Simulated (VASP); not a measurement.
BIr:

```xyz
2
Lattice="2.7359 0.0000 0.0000 0.0000 2.7359 0.0000 0.0000 0.0000 2.7359" Properties=species:S:1:pos:R:3 pbc="T T T"
B     1.3680    1.3680    1.3680
Ir    0.0000    0.0000    0.0000
```

```yaml
Program: VASP 6.6.1
Task: relaxation of cell and atoms
Functional: LDA
Potentials_or_basis: VASP PAW LDA potentials, release 64 (B, Ir)
Cutoff: 500 eV
k_mesh: 10 × 10 × 10
Occupations: fermi-dirac, width 0.05 eV
Spin: no spin polarisation
Hubbard_terms: Ir d U = 2.0 eV
```

At the start: pressure -17.7 GPa; volume 10.24 Å³/atom.

Task: How do energy, volume and symmetry change on relaxing?

Result: Over 4 steps the energy falls by 29.8 meV/atom and the volume is 9.73 Å³/atom (-5.0 %); space group Pm-3m (No. 221, to 0.1 Å) before and after.

The path:
```tsv
step	energy change (eV)	largest force (eV/Å)	pressure (GPa)	volume (Å³)
1	0.0000	0.0000	-17.69	20.48
2	0.2935	0.0000	58.73	17.31
3	-0.0594	0.0000	-0.84	19.49
4	-0.0595	0.0000	-0.12	19.46
```

Final structure:
```
CELL_PARAMETERS angstrom
2.68966 0.00000 0.00000
0.00000 2.68966 0.00000
0.00000 0.00000 2.68966
ATOMIC_POSITIONS crystal
B 0.50000 0.50000 0.50000
Ir 0.00000 0.00000 0.00000
```

Caveat: U without spin polarisation on a metal has little footing; the U is typed as a test and isn't derived for this compound.

Cost: the LDA+U cell relaxation behind this (2 atoms in its input) took 20 s of wall time on one MPI rank of Intel Xeon 8481C. The command was `mpirun -np 1 vasp_std > vasp.out`. The host was shared with other jobs.
